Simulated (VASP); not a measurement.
# Zn (P6_3/mmc) in VASP: single point with LDA

Aim: the single point of Zn with LDA.

Everything below comes from runs of VASP 6.6.1. Logs are shortened: lines on timing, memory, paths and dates and some standing lists are left out, and cuts for length are marked.

### 1 The cell of the first run

It takes space group P6_3/mmc (No. 194, hexagonal). The conventional cell has a = 2.566 Å, b = 2.566 Å, c = 4.773 Å, α = 90.00°, β = 90.00°, γ = 120.00°. Zn (site symmetry -6m2) has 12 Zn at 2.57 to 2.81 Å within 3.4 Å.

### 2 Single point, LDA

INCAR reads:

```
PREC = Accurate
ENCUT = 500
EDIFF = 1E-6
ISMEAR = 1
SIGMA = 0.05
LREAL = False
LASPH = True
NELM = 120
ALGO = Normal
ISIF = 2
LWAVE = False
LCHARG = False
NBANDS = 19
GGA_COMPAT = False
```

KPOINTS reads:

```
Automatic mesh
0
Gamma
  11 11 5
```

POSCAR reads:

```
Zn
1.0
    2.5660566312      0.0000000000      0.0000000000
   -1.2830283156      2.2222702302      0.0000000000
    0.0000000000      0.0000000000      4.7726729427
Zn
2
Direct
    0.3333333333      0.6666666667      0.2500000000
    0.6666666667      0.3333333333      0.7500000000
```

Potentials or basis: VASP PAW LDA potentials, release 64 (Zn).

Launch:

```console
cat potpaw_LDA.64/Zn/POTCAR > POTCAR
mpirun -np 1 vasp_std > vasp.out
```

OUTCAR:

```text
PREC = Accurate
   ENCUT = 500
   EDIFF = 1E-6
   ISMEAR = 1
   LREAL = False
   LASPH = True
   NELM = 120
   ISIF = 2

 ion  position               nearest neighbor table
   1  0.333  0.667  0.250-   2 2.81   2 2.81   2 2.81   2 2.81   2 2.81   2 2.81
   2  0.667  0.333  0.750-   1 2.81   1 2.81   1 2.81   1 2.81   1 2.81   1 2.81

  LATTYP: Found a hexagonal cell.
 ALAT       =     2.5660566312
 C/A-ratio  =     1.8599250245

  Lattice vectors:

 A1 = (   2.5660566312,   0.0000000000,   0.0000000000)
 A2 = (  -1.2830283156,   2.2222702302,   0.0000000000)
 A3 = (   0.0000000000,   0.0000000000,   4.7726729427)

Analysis of symmetry for initial positions (statically):
=====================================================================
 Subroutine PRICEL returns:
 Original cell was already a primitive cell.

 Routine SETGRP: Setting up the symmetry group for a
 hexagonal supercell.

 Subroutine GETGRP returns: Found 24 space group operations
 (whereof 12 operations were pure point group operations)
 out of a pool of 24 trial point group operations.

The static configuration has the point symmetry D_3d.
 The point group associated with its full space group is D_6h.

Analysis of symmetry for dynamics (positions and initial velocities):
=====================================================================
 Subroutine PRICEL returns:
 Original cell was already a primitive cell.

 Routine SETGRP: Setting up the symmetry group for a
 hexagonal supercell.

 Subroutine GETGRP returns: Found 24 space group operations
 (whereof 12 operations were pure point group operations)
 out of a pool of 24 trial point group operations.

The dynamic configuration has the point symmetry D_3d.
 The point group associated with its full space group is D_6h.

 Subroutine INISYM returns: Found 24 space group operations
 (whereof 12 operations are pure point group operations),
 and found     1 'primitive' translations

----------------------------------------------------------------------------------------

                                     Primitive cell

  volume of cell :      27.2160

  direct lattice vectors                    reciprocal lattice vectors
     2.566056631  0.000000000  0.000000000     0.389703013  0.224995139  0.000000000
    -1.283028316  2.222270230  0.000000000     0.000000000  0.449990279  0.000000000
     0.000000000  0.000000000  4.772672943     0.000000000  0.000000000  0.209526195
[... 76 lines left out ...]
   ISTART =      0    job   : 0-new  1-cont  2-samecut
   ICHARG =      2    charge: 1-file 2-atom 10-const
   ISPIN  =      1    spin polarized calculation?
   LNONCOLLINEAR =      F non collinear calculations
   LSORBIT =      F    spin-orbit coupling
   LASPH  =      T    aspherical Exc in radial PAW
   ENCUT  =  500.0 eV  36.75 Ry    6.06 a.u.   4.68  4.68  8.70*2*pi/ulx,y,z
   NELM   =    120;   NELMIN=  2; NELMDL= -5     # of ELM steps
   EDIFF  = 0.1E-05   stopping-criterion for ELM
   LREAL  =      F    real-space projection
   EDIFFG = 0.1E-04   stopping-criterion for IOM
   NSW    =      0    number of steps for IOM
   IBRION =     -1    ionic relax: 0-MD 1-quasi-New 2-CG
   NFREE  =      0    steps in history (QN), initial steepest desc. (CG)
   ISIF   =      2    stress and relaxation
   ISYM   =      2    0-nonsym 1-usesym 2-fastsym
   POTIM  = 0.5000    time-step for ionic-motion
   TEBEG  =    0.0;   TEEND  =   0.0 temperature during run
   PSTRESS=    0.0 pullay stress
   NELECT =      24.0000    total number of electrons
   NUPDOWN=      -1.0000    fix difference up-down
   EMIN   =  10.00;   EMAX   =-10.00  energy-range for DOS
   EFERMI =   0.00;   METHOD = LEGACY
   ISMEAR =     1;   SIGMA  =   0.05  broadening in eV -4-tet -1-fermi 0-gaus
   EFERMI_NEDOS =   21; number of points for ismear=-14 and -15
   IALGO  =     38    algorithm
   IMIX   =      4    mixing-type and parameters
     AMIX     =   0.40;   BMIX     =  1.00
     AMIX_MAG =   1.60;   BMIX_MAG =  1.00
  volume/ion in A,a.u.               =      13.61        91.83
  Fermi-wavevector in a.u.,A,eV,Ry     =   1.569894  2.966669 33.532470  2.464567
  Thomas-Fermi vector in A             =   2.671708
   LORBIT       =      0    0 simple, 1 ext, 2 COOP (PROOUT), +10 PAW based schemes
   GGA     = CA    functional components
   LHFCALC =     F    Hartree Fock is set to
   AEXX    =    0.0000 exact exchange contribution
   IVDW    =     0    specifies the selected vdW correction
   LEPSILON=     F    determine dielectric tensor
   LRPA    =     F    only Hartree local field effects (RPA)
 non-spin polarized calculation
 Methfessel and Paxton  Order N= 1 SIGMA  =   0.05
  energy-cutoff  :      500.00
  volume of cell :       27.22
 maximum number of plane-waves:       704
 NGX is ok and might be reduce to    20

 number of electron      23.9999999 magnetization

 Free energy of the ion-electron system (eV)
  ---------------------------------------------------
  ext. energy  EPLUGINS =         0.00000000
  ---------------------------------------------------
  free energy    TOTEN  =        -3.73370115 eV

  energy without entropy =       -3.73331952  energy(sigma->0) =       -3.73357394

 E-fermi :   3.7540     XC(G=0): -12.4888

 val. band max:        3.7483205539   @ k =   0.3636   0.2727   0.4000
 cond. band min:       3.7765516186   @ k =   0.3636   0.2727   0.4000
 fundamental gap:      0.0282310646
 Fermi energy:         3.7540333702

 k-point     1 :       0.0000    0.0000    0.0000
  band No.  band energies     occupation
      1      -7.5998      2.00000
      2      -5.5020      2.00000
      3      -4.6323      2.00000
      4      -4.3437      2.00000
      5      -4.3437      2.00000
      6      -4.2818      2.00000
[... 505 lines left out ...]
      6      -4.3044      2.00000
[... 11 lines left out ...]
     18      19.0942      0.00000
     19      22.0394      0.00000

 [... further k-points ...]
[... 5 lines left out ...]
  --------------------------------------------------------------------------------------
  -------------------------------------------------------------------------------------
  Total        0.3847291      0.3847291     -0.3971085      0.0000000      0.0000000     -0.0000000
  in kB       22.6485708     22.6485708    -23.3773367      0.0000000      0.0000000     -0.0000000
  external PRESSURE =       7.3066016 kB  Pullay stress =       0.0000000 kB

 VOLUME and BASIS-vectors are now :
 -----------------------------------------------------------------------------
  energy-cutoff  :      500.00
  volume of cell :       27.22
      direct lattice vectors                 reciprocal lattice vectors
     2.566056631  0.000000000  0.000000000     0.389703013  0.224995139  0.000000000
    -1.283028316  2.222270230  0.000000000     0.000000000  0.449990279  0.000000000
     0.000000000  0.000000000  4.772672943     0.000000000  0.000000000  0.209526195

 POSITION                                       TOTAL-FORCE (eV/Angst)
 -----------------------------------------------------------------------------------
     -0.00000      1.48151      1.19317        -0.000000      0.000000      0.000000
      1.28303      0.74076      3.57950         0.000000      0.000000      0.000000
 -----------------------------------------------------------------------------------
    total drift:                               -0.000000      0.000000     -0.000000

  FREE ENERGIE OF THE ION-ELECTRON SYSTEM (eV)
  ---------------------------------------------------
  free  energy   TOTEN  =        -3.7337011548 eV

  energy  without entropy=       -3.7333195165  energy(sigma->0) =       -3.73357394
```

OSZICAR:

```text
N       E                     dE             d eps       ncg     rms          rms(c)
DAV:   1     0.108472795331E+03    0.10847E+03   -0.12175E+04  1944   0.201E+03
DAV:   2     0.816346746139E+00   -0.10766E+03   -0.10421E+03  1833   0.293E+02
DAV:   3    -0.403120967742E+01   -0.48476E+01   -0.48295E+01  2050   0.691E+01
DAV:   4    -0.405782750590E+01   -0.26618E-01   -0.26612E-01  2018   0.522E+00
DAV:   5    -0.405786047381E+01   -0.32968E-04   -0.32968E-04  2044   0.167E-01    0.519E+00
DAV:   6    -0.376626310386E+01    0.29160E+00   -0.10173E+00  2039   0.225E+01    0.364E+00
DAV:   7    -0.374374361481E+01    0.22519E-01   -0.43242E-02  2317   0.364E+00    0.182E+00
DAV:   8    -0.373373160752E+01    0.10012E-01   -0.29702E-03  2538   0.771E-01    0.540E-02
DAV:   9    -0.373369796800E+01    0.33640E-04   -0.27990E-04  2416   0.193E-01    0.308E-02
DAV:  10    -0.373370119849E+01   -0.32305E-05   -0.16621E-05  2028   0.351E-02    0.264E-03
DAV:  11    -0.373370115477E+01    0.43717E-07   -0.61827E-07  1259   0.114E-02
   1 F= -.37337012E+01 E0= -.37335739E+01  d E =-.381638E-03
```

stdout:

```text
POSCAR found type information on POSCAR Zn
 POSCAR found :  1 types and       2 ions
 scaLAPACK will be used
 LDA part: xc-table for (Slater(with rela. corr.)+CA(PZ))
 , standard interpolation
 POSCAR, INCAR and KPOINTS ok, starting setup
 FFT: planning ... GRIDC
 FFT: planning ... GRID_SOFT
 FFT: planning ... GRID
 WAVECAR not read
 entering main loop
```

Wall time 13 s (1 thread of Intel Xeon (Emerald Rapids), shared host); peak memory 0.14 GiB.

What came out:

```yaml
Free_energy: -3.7337 eV
Pressure: 0.7 GPa
Band_gap_on_the_k_mesh: zero (bands 12 and 13 overlap by 4.80 eV)
```

Levels at points of the mesh, in eV from the Fermi level:
```tsv
k point	band 8	band 9	band 10	band 11	band 12	band 13	band 14	band 15	band 16	band 17
(0.00, 0.00, 0.00)	-7.63	-7.63	-7.37	-7.37	-4.22	-3.04	14.48	18.42	18.82	18.82
```

The gap in the log of VASP goes by the Fermi energy; the results here count the filled bands.